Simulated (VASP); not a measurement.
# Zn15S16 (a cell with a defect) in VASP: single point with LDA

Aim: the single point of Zn15S16 (a cell with a defect) with LDA.

Everything below comes from runs of VASP 6.6.1. Logs are shortened: lines on timing, memory, paths and dates and some standing lists are left out, and cuts for length are marked.

**1. The cell of the first run**

The cell holds a defect, 31 atoms: a = 9.174 Å, b = 9.174 Å, c = 9.174 Å, α = 109.47°, β = 109.47°, γ = 109.47°.

**2. Single point, LDA**

File INCAR:

```
  PREC = Accurate
  ENCUT = 520
  EDIFF = 1E-7
  ISMEAR = 0
  SIGMA = 0.02
  LREAL = Auto
  LASPH = T
  NELM = 80
  ALGO = Normal
  ISIF = 2
  LWAVE = F
  LCHARG = F
  GGA = CA
  NELECT = 278.0
  NBANDS = 159
```

File KPOINTS:

```
Automatic mesh
0
Gamma
  2 2 2
  0.5 0.5 0.5
```

File POSCAR:

```
Zn15S16
1.0
   -5.2968478570      5.2968478570      5.2968478570
    5.2968478570     -5.2968478570      5.2968478570
    5.2968478570      5.2968478570     -5.2968478570
Zn S
15 16
Direct
    0.4999998247      0.0388394203      0.3758726990
    0.5000000135      0.4994122111      0.0108680675
    0.7360475712      0.7436862652      0.4899993487
    0.5000000135      0.7612379303      0.7501126344
    0.7588411275      0.0004506454      0.2432350399
    0.7376300218      0.2379205584      0.0018667706
   -0.0154518314      0.4910753660      0.4872319481
    0.7519314520      0.5081339077      0.7607510370
    0.0091444008      0.7533886394      0.2584517315
    0.0154518314      0.0065272783      0.0026838604
    0.2480685750      0.2562024692      0.5088195985
   -0.0091444008      0.2442442250      0.7493073441
    0.2639524558      0.5076387075      0.2539517910
    0.2411588995      0.7416094640     -0.0156061685
    0.2623700052      0.0002905502      0.7642367894
    0.7426519708      1.0005277937      0.4898890944
    0.7356203359      0.2405474037      0.2500154877
    0.7548849066      0.5026931246      1.0103955493
    0.9996189513      0.7546922449      0.5057861906
    0.7543712993      0.7598491799      0.7550259339
    1.0085757878      1.0012897563      0.2515109053
    1.0003811027      0.2550733071      1.0061672798
    0.2456287277      0.5054778941      0.5006546481
   -0.0085757608      0.4927139821      0.7429351581
    0.2573479618      0.7578756476      0.2472370427
    0.2643796911      1.0049270139      1.0143950978
    0.5000000135      0.2830059576      0.5094895253
    0.2451151204      0.2478083259      0.7555107506
    0.5000000135      0.4875528937      0.2514815483
    0.5000000135      0.7457634440      0.9962590285
    0.5000000135      0.0028776549      0.7381307913
```

Potentials or basis: VASP PAW LDA potentials, release 64 (Zn, S).

Started as:

```console
> cat potpaw_LDA.64/Zn/POTCAR potpaw_LDA.64/S/POTCAR > POTCAR
> mpirun -np 1 vasp_std > vasp.out
```

OUTCAR:

```text
PREC = Accurate
   ENCUT = 520
   EDIFF = 1E-7
   ISMEAR = 0
   LREAL = Auto
   LASPH = T
   NELM = 80
   ISIF = 2
   GGA = CA
   NELECT = 278.0

 ion  position               nearest neighbor table
   1  0.500  0.039  0.376-  27 2.17  25 2.32  16 2.32
   2  0.500  0.499  0.011-  29 2.25  30 2.31  28 2.33  18 2.33
   3  0.736  0.744  0.490-  29 2.24  20 2.33  16 2.34  19 2.34
   4  0.500  0.761  0.750-  31 2.26  30 2.31  20 2.32  23 2.32
   5  0.759  0.000  0.243-  21 2.26  17 2.27  16 2.32  30 2.33
   6  0.738  0.238  0.002-  31 2.26  17 2.27  22 2.35  18 2.35
   7  0.985  0.491  0.487-  17 2.26  23 2.31  19 2.32  24 2.32
   8  0.752  0.508  0.761-  27 2.24  18 2.30  24 2.30  20 2.32
   9  0.009  0.753  0.258-  19 2.30  21 2.30  25 2.30  18 2.30
  10  0.015  0.007  0.003-  26 2.26  20 2.31  22 2.32  21 2.32
  11  0.248  0.256  0.509-  27 2.24  28 2.30  21 2.30  23 2.32
  12  0.991  0.244  0.749-  22 2.30  24 2.30  16 2.30  28 2.30
  13  0.264  0.508  0.254-  29 2.24  23 2.33  25 2.34  22 2.34
  14  0.241  0.742  0.984-  24 2.26  26 2.27  25 2.32  30 2.33
  15  0.262  0.000  0.764-  31 2.26  26 2.27  19 2.35  28 2.35
  16  0.743  0.001  0.490-  12 2.30   5 2.32   1 2.32   3 2.34
  17  0.736  0.241  0.250-   7 2.26   5 2.27   6 2.27
  18  0.755  0.503  0.010-   8 2.30   9 2.30   2 2.33   6 2.35
  19  1.000  0.755  0.506-   9 2.30   7 2.32   3 2.34  15 2.35
  20  0.754  0.760  0.755-  10 2.31   8 2.32   4 2.32   3 2.33
  21  0.009  0.001  0.252-   5 2.26   9 2.30  11 2.30  10 2.32
  22  0.000  0.255  0.006-  12 2.30  10 2.32  13 2.34   6 2.35
  23  0.246  0.505  0.501-   7 2.31  11 2.32   4 2.32  13 2.33
  24  0.991  0.493  0.743-  14 2.26  12 2.30   8 2.30   7 2.32
  25  0.257  0.758  0.247-   9 2.30  14 2.32   1 2.32  13 2.34
  26  0.264  0.005  0.014-  10 2.26  14 2.27  15 2.27
  27  0.500  0.283  0.509-   1 2.17   8 2.24  11 2.24
  28  0.245  0.248  0.756-  11 2.30  12 2.30   2 2.33  15 2.35
  29  0.500  0.488  0.251-  13 2.24   3 2.24   2 2.25
  30  0.500  0.746  0.996-   2 2.31   4 2.31  14 2.33   5 2.33
  31  0.500  0.003  0.738-   4 2.26   6 2.26  15 2.26

  LATTYP: Found a body centered cubic cell.
 ALAT       =    10.5936957140

  Lattice vectors:

 A1 = (  -5.2968478570,   5.2968478570,   5.2968478570)
 A2 = (   5.2968478570,  -5.2968478570,   5.2968478570)
 A3 = (   5.2968478570,   5.2968478570,  -5.2968478570)

Analysis of symmetry for initial positions (statically):
=====================================================================
 Subroutine PRICEL returns:
 Original cell was already a primitive cell.

 Routine SETGRP: Setting up the symmetry group for a
 body centered cubic supercell.
[... 163 lines left out ...]
   ISIF   =      2    stress and relaxation
   ISYM   =      2    0-nonsym 1-usesym 2-fastsym
   POTIM  = 0.5000    time-step for ionic-motion
   TEBEG  =    0.0;   TEEND  =   0.0 temperature during run
   PSTRESS=    0.0 pullay stress
   NELECT =     278.0000    total number of electrons
   NUPDOWN=      -1.0000    fix difference up-down
   EMIN   =  10.00;   EMAX   =-10.00  energy-range for DOS
   EFERMI =   0.00;   METHOD = LEGACY
   ISMEAR =     0;   SIGMA  =   0.02  broadening in eV -4-tet -1-fermi 0-gaus
   EFERMI_NEDOS =   21; number of points for ismear=-14 and -15
   IALGO  =     38    algorithm
   IMIX   =      4    mixing-type and parameters
     AMIX     =   0.40;   BMIX     =  1.00
     AMIX_MAG =   1.60;   BMIX_MAG =  1.00
  volume/ion in A,a.u.               =      19.18       129.40
  Fermi-wavevector in a.u.,A,eV,Ry     =   1.270727  2.401326 21.969969  1.614747
  Thomas-Fermi vector in A             =   2.403699
   LORBIT       =      0    0 simple, 1 ext, 2 COOP (PROOUT), +10 PAW based schemes
   GGA     = CA    functional components
   LHFCALC =     F    Hartree Fock is set to
   AEXX    =    0.0000 exact exchange contribution
   IVDW    =     0    specifies the selected vdW correction
   LEPSILON=     F    determine dielectric tensor
   LRPA    =     F    only Hartree local field effects (RPA)
 non-spin polarized calculation
 Gauss-broadening in eV      SIGMA  =   0.02
  energy-cutoff  :      520.00
  volume of cell :      594.45
 maximum number of plane-waves:     16052
 NGX is ok and might be reduce to    70

 number of electron     277.9999965 magnetization

 Free energy of the ion-electron system (eV)
  ---------------------------------------------------
  ext. energy  EPLUGINS =         0.00000000
  ---------------------------------------------------
  free energy    TOTEN  =      -119.83538039 eV

  energy without entropy =     -119.83538039  energy(sigma->0) =     -119.83538039

 E-fermi :   2.4719     XC(G=0): -10.2279

 val. band max:        2.3689525769   @ k =   0.2500   0.2500   0.2500
 cond. band min:       5.0643065956   @ k =   0.2500   0.2500   0.2500
 fundamental gap:      2.6953540188
 Fermi energy:         2.4718810266

 k-point     1 :       0.2500    0.2500    0.2500
  band No.  band energies     occupation
      1     -10.8084      2.00000
      2     -10.7849      2.00000
      3     -10.6476      2.00000
      4     -10.5112      2.00000
      5     -10.1343      2.00000
      6     -10.1219      2.00000
[... 451 lines left out ...]
    150       6.9279      0.00000
    151       7.0069      0.00000
 [bands above 151 left out]

------------------------ aborting loop because EDIFF is reached ----------------------------------------

  FORCE on cell =-STRESS in cart. coord.  units (eV):
  Direction    XX          YY          ZZ          XY          YZ          ZX
  --------------------------------------------------------------------------------------
  -------------------------------------------------------------------------------------
  Total       16.2019524     12.7474669     12.7474669      0.2983649      0.7860310     -0.2983648
  in kB       43.6682157     34.3575341     34.3575341      0.8041661      2.1185454     -0.8041660
  external PRESSURE =      37.4610946 kB  Pullay stress =       0.0000000 kB

 VOLUME and BASIS-vectors are now :
 -----------------------------------------------------------------------------
  energy-cutoff  :      520.00
  volume of cell :      594.45
      direct lattice vectors                 reciprocal lattice vectors
    -5.296847857  5.296847857  5.296847857     0.000000000  0.094395764  0.094395764
     5.296847857 -5.296847857  5.296847857     0.094395764  0.000000000  0.094395764
     5.296847857  5.296847857 -5.296847857     0.094395764  0.094395764  0.000000000

 POSITION                                       TOTAL-FORCE (eV/Angst)
 -----------------------------------------------------------------------------------
     -0.45176      4.43364      0.86321         0.167172      0.482859     -0.482859
      0.05445      0.06068      5.23617        -0.006238     -0.013116      0.013116
      2.63591      2.55499      5.24247        -0.003009      0.021046     -0.010767
      5.35697      2.58950      2.70735        -0.001279     -0.016425      0.016425
     -2.72870      5.30546      2.73347         0.032525     -0.069773      0.050916
     -2.63700      2.65677      5.15746         0.008940      0.011178      0.017624
[... 23 lines left out ...]
      6.57880      3.97526      1.32159         0.014274     -0.010358      0.010358
      1.27659      6.54295     -1.24610        -0.020390     -0.040742      0.040742
 -----------------------------------------------------------------------------------
    total drift:                                0.004278     -0.006340      0.001867

  FREE ENERGIE OF THE ION-ELECTRON SYSTEM (eV)
  ---------------------------------------------------
  free  energy   TOTEN  =      -119.8353803937 eV

  energy  without entropy=     -119.8353803937  energy(sigma->0) =     -119.83538039
```

OSZICAR:

```text
N       E                     dE             d eps       ncg     rms          rms(c)
DAV:   1     0.290872828486E+04    0.29087E+04   -0.12126E+05   954   0.213E+03
[... 15 lines left out ...]
DAV:  17    -0.119835393577E+03   -0.78834E-05   -0.99803E-05  1316   0.177E-01    0.416E-02
DAV:  18    -0.119835383459E+03    0.10118E-04   -0.45253E-05  1204   0.124E-01    0.218E-02
DAV:  19    -0.119835383321E+03    0.13757E-06   -0.66951E-06  1404   0.105E-02    0.193E-02
DAV:  20    -0.119835381953E+03    0.13683E-05   -0.54585E-07   876   0.179E-02    0.160E-02
DAV:  21    -0.119835380215E+03    0.17382E-05   -0.13524E-05  1236   0.660E-02    0.516E-03
DAV:  22    -0.119835380335E+03   -0.11994E-06   -0.44621E-06  1180   0.294E-02    0.691E-03
DAV:  23    -0.119835380394E+03   -0.58841E-07   -0.64134E-07   908   0.256E-03
   1 F= -.11983538E+03 E0= -.11983538E+03  d E =-.886783E-14
```

stdout:

```text
POSCAR found type information on POSCAR ZnS
 POSCAR found :  2 types and      31 ions
 scaLAPACK will be used
 LDA part: xc-table for (Slater(with rela. corr.)+CA(PZ))
 , standard interpolation
 POSCAR, INCAR and KPOINTS ok, starting setup
 FFT: planning ... GRIDC
 FFT: planning ... GRID_SOFT
 FFT: planning ... GRID
 WAVECAR not read
 entering main loop
 the old and the new charge density differ
 old charge density:   276.00000 new  278.00000
    0.309E+01
```

Wall time 21 min (1 thread of Intel Xeon (Emerald Rapids), shared host); peak memory 0.63 GiB.

Results:

| Property | Result |
| --- | --- |
| Free energy | -119.8354 eV |
| Largest force | 0.703 eV/Å |

Forces in eV/Å, atoms in the order of the input:
```
Zn   0.167  0.483 -0.483
Zn  -0.006 -0.013  0.013
Zn  -0.003  0.021 -0.011
Zn  -0.001 -0.016  0.016
Zn   0.033 -0.070  0.051
Zn   0.009  0.011  0.018
Zn  -0.028 -0.011  0.015
Zn  -0.016 -0.013 -0.025
Zn   0.020 -0.045 -0.013
Zn  -0.028 -0.015  0.011
Zn  -0.016  0.025  0.013
Zn   0.020  0.013  0.045
Zn  -0.003  0.011 -0.021
Zn   0.033 -0.051  0.070
Zn   0.009 -0.018 -0.011
S   -0.042  0.071  0.030
S    0.019 -0.047  0.021
S   -0.016 -0.015 -0.006
S   -0.004 -0.005  0.003
S    0.004 -0.015 -0.003
S   -0.011 -0.024  0.006
S   -0.004 -0.003  0.005
S    0.004  0.003  0.015
S   -0.011 -0.006  0.024
S   -0.042 -0.030 -0.071
S    0.019 -0.021  0.047
S   -0.050 -0.169  0.169
S   -0.016  0.006  0.015
S   -0.035 -0.003  0.003
S    0.014 -0.010  0.010
S   -0.020 -0.041  0.041
```

Caveat: the cell carries a net charge on a neutralising background, which shifts energy and pressure; the cell is charged against a uniform background, so pressure and absolute levels hang on convention.
